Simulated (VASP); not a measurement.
**H17C36: single point with PBEsol**

The system is H17C36, a slab with vacuum.

```
CELL_PARAMETERS angstrom
7.57311 0.00000 0.00000
3.78656 6.55851 0.00000
0.00000 0.00000 17.77643
ATOMIC_POSITIONS crystal
H 0.11111 0.11111 0.05625
H 0.44444 0.11111 0.05625
H 0.77778 0.11111 0.05625
H 0.11111 0.44444 0.05625
H 0.44444 0.44444 0.05625
H 0.77778 0.44444 0.05625
H 0.11111 0.77778 0.05625
H 0.44444 0.77778 0.05625
H 0.77778 0.77778 0.05625
H 0.66216 0.00480 0.32478
H 0.01157 0.05466 0.32271
H 0.33487 0.33542 0.32428
H 0.66860 0.33357 0.32381
H 0.99991 0.65761 0.32435
H 0.33333 0.66778 0.32421
H 0.66562 0.66803 0.32372
H 0.00670 0.40652 0.32918
C 0.11111 0.11111 0.11813
C 0.44444 0.11111 0.11813
C 0.77778 0.11111 0.11813
C 0.11111 0.44444 0.11813
C 0.44444 0.44444 0.11813
C 0.77778 0.44444 0.11813
C 0.11111 0.77778 0.11813
C 0.44444 0.77778 0.11813
C 0.77778 0.77778 0.11813
C 0.88889 0.22222 0.14712
C 0.22222 0.22222 0.14712
C 0.55556 0.22222 0.14712
C 0.88889 0.55556 0.14712
C 0.22222 0.55556 0.14712
C 0.55556 0.55556 0.14712
C 0.88889 0.88889 0.14712
C 0.22222 0.88889 0.14712
C 0.55556 0.88889 0.14712
C 0.88891 0.23089 0.23495
C 0.22276 0.22626 0.23623
C 0.55647 0.22439 0.23409
C 0.88809 0.56232 0.23308
C 0.22217 0.55840 0.23416
C 0.55504 0.55822 0.23410
C 0.89018 0.89516 0.23685
C 0.22300 0.89352 0.23482
C 0.55538 0.89196 0.23484
C 0.00215 0.01228 0.26317
C 0.33415 0.00328 0.25566
C 0.66670 0.00360 0.26235
C 0.00080 0.34878 0.26563
C 0.33549 0.33596 0.26166
C 0.66693 0.33637 0.26130
C 0.99954 0.67156 0.26150
C 0.33295 0.66988 0.26171
C 0.66616 0.66955 0.26132
```

* Program: VASP 6.6.1
* Task: single point
* Functional: PBEsol
* Potentials or basis: VASP PAW PBE potentials, release 64 (H, C)
* Cutoff: 520 eV
* k mesh: 2 × 2 × 1
* Occupations: gaussian, width 0.02 eV
* Spin: collinear spin

The largest force is 2.858 eV/Å, the band gap on the k mesh is 1.28 eV (least direct gap 1.46 eV) and the net moment is 1.00 μB per cell. The site moments are H +0.00, -0.00 (each value once); C -0.00, +0.00, +0.01, +0.03, -0.01, +0.39 (each value once) μB. The valence electrons inside the program's atomic spheres are H 0.69, 0.68, 0.66, 0.67, 0.58 (each value once); C 2.58, 2.54, 2.53, 2.55, 2.56, 2.57, 2.59, 2.52, 2.51, 2.60 (each value once).

Forces on the atoms (eV/Å):
```
H    0.019  0.011 -0.330
H   -0.016  0.016 -0.321
H    0.053  0.039 -0.341
H    0.006  0.009 -0.342
H    0.002  0.011 -0.341
H    0.007  0.049 -0.352
H    0.007  0.013 -0.358
H    0.011  0.019 -0.327
H    0.040  0.048 -0.345
H    0.024  0.028  0.054
H   -0.904 -1.323  0.397
H    0.093  0.024  0.005
H   -0.067  0.076  0.077
H    0.175  0.299 -0.144
H    0.015  0.028  0.033
H    0.086 -0.019  0.109
H   -1.367 -2.021 -1.487
C    0.008  0.017  1.463
C    0.007  0.004  1.499
C   -0.029 -0.035  1.563
C    0.011  0.036  1.373
C   -0.004  0.008  1.343
C   -0.007 -0.012  1.232
C   -0.046 -0.006  1.415
C   -0.011  0.007  1.432
C    0.049  0.015  1.452
C    0.607  0.743 -0.663
C   -0.077  0.366 -0.901
C    0.099  0.068 -0.926
C    0.079  0.220 -1.204
C    0.073  0.136 -0.911
C    0.032  0.099 -0.938
C    0.431  0.400 -0.272
C   -0.026  0.115 -1.186
C    0.209  0.070 -1.224
C    0.181  0.103  0.189
C    0.011  0.101 -0.104
C    0.047  0.011  0.000
C    0.013  0.117 -0.100
C    0.040  0.035 -0.011
C    0.029  0.037 -0.010
C   -0.027 -0.006 -0.107
C   -0.007  0.007 -0.009
C    0.012  0.036  0.015
C   -0.123 -0.162 -0.209
C   -0.006  0.047  0.056
C    0.021  0.023 -0.030
C    0.005 -0.089 -0.191
C    0.041  0.045  0.022
C    0.052  0.024  0.044
C    0.083  0.065  0.081
C    0.023  0.016 -0.032
C    0.013  0.035 -0.138
```

Levels at points of the mesh, in eV from the valence-band top:
Spin up:
```tsv
k point	band 79	band 80	band 81	band 82	band 83	band 84
(0.00, 0.00, 0.00)	-0.38	-0.34	-0.18	2.70	3.22	4.38
(0.50, 0.00, 0.00)	-1.36	-1.26	-0.01	3.45	3.49	3.76
(0.50, 0.50, 0.00)	-1.37	-1.31	-0.02	3.44	3.50	3.73
(0.00, 0.50, 0.00)	-1.33	-1.26	0.00	3.43	3.50	3.73
```
Spin down:
| k point | band 78 | band 79 | band 80 | band 81 | band 82 | band 83 |
| --- | --- | --- | --- | --- | --- | --- |
| (0.00, 0.00, 0.00) | -1.66 | -0.36 | -0.31 | 1.28 | 2.73 | 3.30 |
| (0.50, 0.00, 0.00) | -2.17 | -1.32 | -1.25 | 1.46 | 3.47 | 3.53 |
| (0.50, 0.50, 0.00) | -2.13 | -1.33 | -1.30 | 1.45 | 3.47 | 3.52 |
| (0.00, 0.50, 0.00) | -2.12 | -1.30 | -1.25 | 1.47 | 3.44 | 3.53 |

Wall time 6.6 min on 1 × NVIDIA H100 80GB with 1 thread of AMD EPYC 7R13 Processor (Zen 3) (shared host), peak memory 2.1 GiB.

Caveat: the k points lie up to 0.48 Å⁻¹ apart; there is no dipole correction, which matters where the two faces differ; the PAW data sets were made with another functional, which shifts forces and pressure a little.
